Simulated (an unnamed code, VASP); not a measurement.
## One calculation of BN, two programs

Contents of INCAR:

```
SYSTEM = BN
PREC = Accurate
ENCUT = 1330
EDIFF = 1E-7
ISMEAR = 0
SIGMA = 0.02
LREAL = .False.
LASPH = .True.
NELM = 120
ALGO = Normal
ISIF = 3
LWAVE = .False.
LCHARG = .False.
GGA = PE
IBRION = 2
NSW = 100
EDIFFG = -0.01
GGA_COMPAT = .False.
NELMIN = 4
```

File KPOINTS:

```
Automatic mesh
0
Gamma
  12 12 4
  0 0 0
```

File POSCAR:

```
BN
1.0
    2.5121118924      0.0000000000      0.0000000000
   -1.2560559462      2.1755527160      0.0000000000
    0.0000000000      0.0000000000      7.8552204390
B N
2 2
Direct
    0.0000000000      0.0000000000      0.5000000000
    0.3333333333      0.6666666667      0.0000000000
    0.3333333333      0.6666666667      0.5000000000
    0.6666666667      0.3333333333      0.0000000000
```

Input for the unnamed code:

```yaml
crystal:
  lattice:
    - [2.5121118924, 0.0, 0.0]
    - [-1.2560559462, 2.175552716, 0.0]
    - [0.0, 0.0, 7.855220439]
  atoms:
    - { symbol: B, position: [0.0, 0.0, 0.5] }
    - { symbol: B, position: [0.3333333333, 0.6666666667, 0.0] }
    - { symbol: "N", position: [0.3333333333, 0.6666666667, 0.5] }
    - { symbol: "N", position: [0.6666666667, 0.3333333333, 0.0] }
basis:
  ecutwfc: 420
kpoints:
  mp_grid: { grid: [12, 12, 4] }
hamiltonian:
  xc: pbe
scf:
  occupations: { method: gaussian, width: 0.02 }
output:
  forces: true
  stress: true
  eigenvalues: true
  write_density: true
  write_potential: true
  elf: true
  volumetric_format: npy
relax:
  adjacent_minimum: "off"
  f_tol: 0.01
  max_steps: 80
  cell: { stress_tol: 0.05 }
```

Alike in both runs: task relaxation of cell and atoms; functional PBE; k mesh 12 × 12 × 4; occupations gaussian, width 0.02 eV; no spin polarisation.

|  | VASP | unnamed code |
| --- | --- | --- |
| version | VASP 6.6.1 | unnamed code |
| potentials or method | VASP PAW PBE potentials, release 64 (B_h, N_h) | scalar-relativistic, plane waves, PAW |
| plane-wave cutoff (eV) | 1330 | 420 |
| valence electrons in the cell | 16 | 16 |

The unnamed code gave:

* gap on the k mesh at the Fermi level, each at its own relaxed structure (eV): 4.39
* relaxed volume (Å³/atom): 11.41
* relaxed length of the cell vector where the two differ most in proportion (Å): 8.352

Question: What did VASP give for the same quantities?

Answer: gap on the k mesh at the Fermi level, each at its own relaxed structure (eV): 4.53; relaxed volume (Å³/atom): 10.73; relaxed length of the cell vector where the two differ most in proportion (Å): 7.856.

One of these differences is far larger than is usual between the two programs; its cause wasn't traced.

How long it took:

|  | unnamed code | VASP |
| --- | --- | --- |
| wall time | 43 s | not given |
| run on | 1 thread | 1 core |
| processor | Intel Xeon at 2.7 GHz | Intel Xeon Platinum 8259CL (Skylake/Cascade Lake) |
| launch command | `dft run input.yaml --threads 1 --pin off --max-ram 2560MiB --backend cpu --events-out ev --progress --plain --runs-dir out` | `mpirun -np 1 vasp_std > vasp.out` |

Each time is that of a single run on a shared host, so it is rough. The unnamed code's time covers its whole relaxation, of 14 steps. The unnamed code was a development build. These times show the scale of the cost.
